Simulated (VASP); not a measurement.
Crystal: Hg2SO.

```
O S Hg
1.0
     1.95363    1.12793    6.52870
    -1.95363    1.12793    6.52870
     0.00000   -2.25586    6.52870
O S Hg
1 1 2
Cartesian
  0.0000 0.0000 0.0004
  0.0000 0.0000 9.8790
  0.0000 0.0000 12.3948
  0.0000 0.0000 2.2083
```

Base run:

- Program: VASP 6.6.1
- Functional: r2SCAN
- Potentials or basis: VASP PAW PBE potentials, release 64 (O, S, Hg)
- Cutoff: 660 eV
- k mesh: 6 × 6 × 6
- Occupations: fermi-dirac, width 0.02 eV
- Spin: no spin polarisation

Its results: band gap on the k mesh zero (bands 18 and 19 overlap by 0.03 eV); pressure 0.6 GPa; largest force 0.071 eV/Å.

**Question.** The run is repeated on the same cell with these changes: functional from r2SCAN to PBEsol; cutoff from 660 eV to 600 eV; k mesh from 6 × 6 × 6 to 4 × 4 × 4. What comes out?

**Answer.** Band gap on the k mesh zero (bands 18 and 19 overlap by 0.06 eV); pressure -0.7 GPa; largest force 0.128 eV/Å.

Several settings changed at once.

Caveats: some runs use coarse meshes; semilocal functionals underestimate gaps, and a narrow one can read as zero; the PAW data sets were made with another functional, which shifts forces and pressure a little; spin-orbit coupling is left out, which moves the levels of the heavy elements.

Wall time of the runs with 4 atoms in the input: PBEsol single point, 58 s; r2SCAN single point, 8.3 min. They ran on one MPI rank of Intel Xeon 6975P-C (Granite Rapids). Launch command: `mpirun -np 1 vasp_std > vasp.out`. Each time covers all that its run computed. The hosts were shared, so the times are rough.
